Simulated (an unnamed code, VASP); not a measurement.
**Two plane-wave programs on N**

```
N
1.0
     4.62582    0.00000    0.00000
    -2.31291    4.00607    0.00000
     0.00000    0.00000    7.01125
N
4
Direct
  0.33333 0.66667 0.32844
  0.33333 0.66667 0.17156
  0.66667 0.33333 0.82844
  0.66667 0.33333 0.67156
```

Alike in both runs: functional PBEsol; k mesh 6 × 6 × 4; occupations gaussian, width 0.02 eV; no spin polarisation.

The unnamed code relaxed the structure, and its values are those at the end. VASP's run is a single point on that final structure, the one shown.

|  | VASP | unnamed code |
| --- | --- | --- |
| version | VASP 6.6.1 | unnamed code |
| potentials or method | VASP PAW PBE potentials, release 64 (N) | scalar-relativistic, plane waves, PAW |
| plane-wave cutoff (eV) | 520 | 520 |
| valence electrons in the cell | 20 | 20 |

```csv
,VASP,unnamed code,unnamed code less VASP
gap on the k mesh at the Fermi level (eV),7.32,7.36,+0.046
least direct gap on the mesh (eV),7.57,7.62,+0.044
pressure (GPa),1.6,0.0,-1.53
rms of the force components (eV/Å),1.088,0.002,-1.0861
```

VASP's potentials were made for PBE, not for PBEsol. The functional is the same, so the differences come from potentials, cutoffs and numerics. The unnamed code's warnings: xc potential rough in thin density.

Noted on VASP's run: the standard files for N, O and F lose accuracy on very short bonds.

Cost of the runs:

|  | unnamed code | VASP |
| --- | --- | --- |
| wall time | 17 s | not given |
| run on | 2 threads | 1 core |
| processor | Intel Xeon Platinum 8375C (Ice Lake) | Intel Xeon Platinum 8259CL (Skylake/Cascade Lake) |
| launch command | `dft run input.yaml --threads 2 --pin off --max-ram 4096MiB --backend cpu --events-out ev --progress --plain --runs-dir out` | `mpirun -np 1 vasp_std > vasp.out` |

Each time is that of a single run on a shared host, so it is rough. The unnamed code's time covers its whole relaxation, of 15 steps. The unnamed code was a development build. These times show the scale of the cost.
